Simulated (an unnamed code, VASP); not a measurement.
**Ge2TeO3 in VASP and in the unnamed code**

```
Ge Te O
1.0
     5.70005    0.00000    0.00000
     0.00000    5.70005    0.00000
     0.00000    0.00000    3.60672
Ge Te O
2 1 3
Direct
  0.50000 0.00000 0.00000
  0.00000 0.50000 0.00000
  0.50000 0.50000 0.00000
  0.50000 0.00000 0.50000
  0.00000 0.50000 0.50000
  0.00000 0.00000 0.50000
```

Alike in both runs: functional PBE; k mesh 4 × 4 × 6; occupations gaussian, width 0.1 eV; no spin polarisation.

The unnamed code relaxed the structure, and its values are those at the end. VASP's run is a single point on that final structure, the one shown.

|  | VASP | unnamed code |
| --- | --- | --- |
| version | VASP 6.6.1 | unnamed code |
| potentials or method | VASP PAW PBE potentials, release 64 (Ge_d, Te, O) | scalar-relativistic, plane waves, PAW |
| plane-wave cutoff (eV) | 520 | 420 |
| valence electrons in the cell | 52 | 62 |

The unnamed code gave:

| Item | Value |
| --- | --- |
| gap on the k mesh at the Fermi level (eV) | none |
| pressure (GPa) | 0.0 |

Task: What did VASP give for the same quantities?

Result: gap on the k mesh at the Fermi level (eV): none; pressure (GPa): -0.1.

A gap of «none» marks a metal or a gap that the smearing closes. VASP's potentials hold 52 valence electrons a cell and the unnamed code's 62, so a difference there can come from the potentials and not from the codes.

Neither program's run includes spin-orbit coupling.

Run times:

- unnamed code: 24 s of wall time on 1 thread of an Intel Xeon Platinum 8488C (Sapphire Rapids), started by `dft run input.yaml --threads 1 --pin off --max-ram 2560MiB --backend cpu --events-out ev --progress --plain --runs-dir out`.

Each run was timed once on a host shared with other jobs, which can slow it. The unnamed code's time covers its whole relaxation, of 4 steps. The unnamed code was a development build.
